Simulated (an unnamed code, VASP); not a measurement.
**One calculation of GaSi11N15, two programs**

```
Si N Ga
1.0
     7.66339    0.00000    0.00000
    -3.83169    6.63669    0.00000
     0.00000    0.00000    5.85228
Si N Ga
11 15 1
Direct
  0.22582 0.82074 0.37573
  0.39486 0.22479 0.12342
  0.81844 0.59222 0.12343
  0.17992 0.40418 0.37181
  0.59150 0.77010 0.37324
  0.77316 0.17807 0.12343
  0.22582 0.82074 0.87114
  0.82193 0.59297 0.62343
  0.17993 0.40418 0.87505
  0.59150 0.77010 0.87363
  0.77553 0.17818 0.62343
  0.33238 0.66590 0.37083
  0.66148 0.32913 0.12344
  0.95857 0.65779 0.37515
  0.28416 0.95929 0.12343
  0.67889 0.71685 0.12343
  0.33712 0.30617 0.36588
  0.03370 0.32805 0.12343
  0.70132 0.03739 0.37668
  0.33238 0.66591 0.87604
  0.95857 0.65779 0.87171
  0.28880 0.95261 0.62344
  0.67228 0.70577 0.62343
  0.33716 0.30622 0.88097
  0.03446 0.33019 0.62344
  0.70131 0.03739 0.87019
  0.44416 0.24312 0.62343
```

Alike in both runs: functional PBE; k mesh 1 × 1 × 1; occupations fermi-dirac, width 0.01 eV; no spin polarisation.

The unnamed code relaxed the structure, and its values are those at the end. VASP's run is a single point on that final structure, the one shown.

|  | VASP | unnamed code |
| --- | --- | --- |
| version | VASP 6.6.1 | unnamed code |
| potentials or method | VASP PAW PBE potentials, release 64 (Si, N, Ga_d), cutoff 520 eV | plane-wave PAW DFT |
| valence electrons in the cell | 132 | 132 |

VASP gave:

* rms of the force components (eV/Å): 0.007

**Question.** Estimate the unnamed code's values.

**Answer.** rms of the force components (eV/Å): 0.003.

Run times:

- unnamed code: 8.8 s of wall time on 8 threads of an Intel Xeon Platinum 8259CL (Skylake/Cascade Lake), started by `dft run input.yaml --threads 8 --pin off --max-ram 19783MiB --backend cpu --events-out ev --progress --plain --runs-dir out`.

Each run was timed once on a shared host, so it is rough. The unnamed code's time covers its whole relaxation, of 9 steps. The unnamed code was a development build.
